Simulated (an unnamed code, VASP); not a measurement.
GaN in VASP and in the unnamed code

File INCAR:

```
SYSTEM = GaN
PREC = Accurate
ENCUT = 520
EDIFF = 1E-6
ISMEAR = 0
SIGMA = 0.05
LREAL = .False.
LASPH = .True.
NELM = 60
ALGO = Normal
ISIF = 2
LWAVE = .False.
LCHARG = .False.
GGA = CA
NBANDS = 46
```

KPOINTS

```
Automatic mesh
0
Gamma
  6 6 6
  0 0 0
```

Contents of POSCAR:

```
GaN
1.0
    4.4398565663      0.0191241885     -0.2047514973
   -0.0191241885     -4.5080441796     -0.1123816746
    0.2047514973     -0.1123816746     -4.5010002746
Ga N
4 4
Direct
   -0.0024730636      0.5620411241      0.4452093680
    0.5463016406     -0.0257104903      0.5649738321
    0.4118874625      0.5377423259      0.0383447974
    0.0009935085     -0.0000165680      0.0395389651
    0.7542095879      0.8059213233      0.6265622290
    0.3481103975      0.1460130175      0.7108496792
    0.1709161265      0.7563888251      0.3630936166
    0.7700543401      0.2176204423      0.2114275124
```

Input for the unnamed code:

```yaml
crystal:
  lattice:
    - [4.4398565663, 0.0191241885, -0.2047514973]
    - [-0.0191241885, -4.5080441796, -0.1123816746]
    - [0.2047514973, -0.1123816746, -4.5010002746]
  atoms:
    - { symbol: Ga, position: [-0.0024730636, 0.5620411241, 0.445209368] }
    - { symbol: Ga, position: [0.5463016406, -0.0257104903, 0.5649738321] }
    - { symbol: Ga, position: [0.4118874625, 0.5377423259, 0.0383447974] }
    - { symbol: Ga, position: [0.0009935085, -1.6568e-05, 0.0395389651] }
    - { symbol: "N", position: [0.7542095879, 0.8059213233, 0.626562229] }
    - { symbol: "N", position: [0.3481103975, 0.1460130175, 0.7108496792] }
    - { symbol: "N", position: [0.1709161265, 0.7563888251, 0.3630936166] }
    - { symbol: "N", position: [0.7700543401, 0.2176204423, 0.2114275124] }
basis:
  ecutwfc: 420
kpoints:
  mp_grid: { grid: [6, 6, 6] }
hamiltonian:
  xc: lda
scf:
  occupations: { method: gaussian, width: 0.05 }
output:
  forces: true
  stress: true
  eigenvalues: true
```

Change from the starting cell: all atoms moved at random (sigma 0.3 Å a component), cell strained at random (sigma 0.03).

Alike in both runs: task single point; functional LDA; k mesh 6 × 6 × 6; occupations gaussian, width 0.05 eV; no spin polarisation.

|  | VASP | unnamed code |
| --- | --- | --- |
| version | VASP 6.6.1 | unnamed code |
| potentials or method | VASP PAW LDA potentials, release 64 (Ga_d, N), cutoff 520 eV | scalar-relativistic, plane waves, PAW |
| valence electrons in the cell | 72 | 72 |

```csv
,VASP,unnamed code,unnamed code less VASP
gap on the k mesh at the Fermi level (eV),0.19,0.17,-0.011
least direct gap on the mesh (eV),0.38,0.36,-0.018
pressure (GPa),149.6,140.8,-8.80
"traceless stress, the component that is largest in VASP (GPa)",-100.16,-93.60,+6.556
rms of the force components (eV/Å),30.445,28.057,-2.3873
```

LDA's correlation is that of Perdew and Zunger in VASP and of Perdew and Wang (1992) in the unnamed code. Atom by atom the forces differ by 2.629 eV/Å (rms over components). Both programs put the cell under a high pressure, so it lies far from rest at this level.

Noted on VASP's run: the cell as given lies far from equilibrium.

Run times:

|  | VASP | unnamed code |
| --- | --- | --- |
| wall time | not given | 6.5 s |
| run on | 1 core | 2 threads |
| processor | Intel Xeon Platinum 8259CL (Skylake/Cascade Lake) | AMD EPYC 9R45 (Zen 5) |
| launch command | `mpirun -np 1 vasp_std > vasp.out` | `dft run input.yaml --threads 2 --pin off --max-ram 5120MiB --backend cpu --events-out ev --progress --plain --runs-dir out` |

Each run was timed once on a shared host, so it is rough. A time includes anything else that the run computed. The unnamed code was a development build. These times show the scale of the cost.
